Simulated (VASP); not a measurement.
The system is CdPtC2N2.

```xyz
6
Lattice="4.0680 0.0000 0.0000 1.5708 4.3371 0.0000 0.6830 1.7846 8.1548" Properties=species:S:1:pos:R:3 pbc="T T T"
Cd    0.0000    0.0000    0.0000
Pt    3.1609    3.0609    4.0774
C     3.7175    1.1827    1.5755
C     2.6044    4.9390    6.5793
N     3.5126    1.8743    2.4968
N     2.8093    4.2474    5.6581
```

```yaml
Program: VASP 6.6.1
Task: relaxation of cell and atoms
Functional: PBE
Potentials_or_basis: VASP PAW PBE potentials, release 64 (Cd, Pt, C, N)
Cutoff: 600 eV
k_mesh: 4 × 4 × 2
Occupations: gaussian, width 0.1 eV
Spin: no spin polarisation
```

At the start: pressure -2.1 GPa; volume 23.98 Å³/atom.

**Question.** Where does the relaxation end?

**Answer.** Over 85 steps the energy falls by 283.6 meV/atom and the volume is 17.74 Å³/atom (-26.0 %); space group P-1 (No. 2, to 0.1 Å) before and after.

Step by step:
| step | energy change (eV) | largest force (eV/Å) | pressure (GPa) | volume (Å³) |
| --- | --- | --- | --- | --- |
| 1 | 0.0000 | 2.4670 | -2.06 | 143.88 |
| 4 | -0.1607 | 1.9460 | 5.78 | 137.29 |
| 7 | -0.3461 | 0.5252 | -0.30 | 140.70 |
| 10 | -0.3640 | 0.3912 | -0.47 | 139.94 |
| 13 | -0.3900 | 0.8353 | 1.50 | 136.66 |
| 16 | -0.4428 | 0.8926 | 1.59 | 134.89 |
| 19 | -1.0067 | 1.7108 | 1.08 | 116.80 |
| 22 | -0.9999 | 1.8388 | 3.49 | 102.08 |
| 25 | -1.1338 | 1.9921 | -0.65 | 107.04 |
| 28 | -1.2308 | 0.8299 | -1.32 | 106.20 |
| 31 | -1.3442 | 1.2953 | -0.14 | 103.72 |
| 34 | -1.3867 | 0.5678 | 0.31 | 102.22 |
| 37 | -1.4330 | 0.4875 | 2.30 | 102.26 |
| 40 | -1.4599 | 1.2710 | 0.97 | 103.20 |
| 43 | -1.5420 | 1.3207 | 0.35 | 107.47 |
| 46 | -1.5681 | 0.2684 | 0.12 | 107.90 |
| 49 | -1.5833 | 0.2476 | -0.69 | 107.63 |
| 52 | -1.6144 | 1.3296 | 0.21 | 104.76 |
| 55 | -1.6323 | 0.4087 | -0.80 | 103.57 |
| 58 | -1.6410 | 0.5701 | -0.44 | 102.66 |
| 61 | -1.6503 | 0.5574 | 0.88 | 100.74 |
| 64 | -1.6603 | 0.9019 | 1.59 | 101.05 |
| 67 | -1.6811 | 0.2797 | 0.29 | 102.22 |
| 70 | -1.6835 | 0.0915 | -0.09 | 102.68 |
| 73 | -1.6862 | 0.1368 | 0.50 | 102.79 |
| 76 | -1.6928 | 0.7394 | -0.53 | 104.53 |
| 79 | -1.6953 | 0.6328 | -0.48 | 104.86 |
| 82 | -1.6995 | 0.2684 | -0.13 | 107.62 |
| 85 | -1.7015 | 0.0283 | -0.12 | 106.44 |

Final structure:
```
CELL_PARAMETERS angstrom
4.18734 0.01683 0.48375
1.74680 5.51891 0.75370
1.28173 3.33919 5.09348
ATOMIC_POSITIONS crystal
Cd 0.00000 0.00000 0.00000
Pt 0.50000 0.50000 0.50000
C 0.79766 0.20687 0.19994
C 0.20234 0.79313 0.80006
N 0.68542 0.31399 0.31694
N 0.31458 0.68601 0.68306
```

Caveat: the volume moved by over 15 % at a fixed basis, so the end points are rough.

The PBE cell relaxation behind this (6 atoms in its input) took 64 min of wall time on one MPI rank of AMD EPYC 7R13 (Zen 3). Launch command: `mpirun -np 1 vasp_std > vasp.out`. The host was shared with other jobs, which can slow a run.
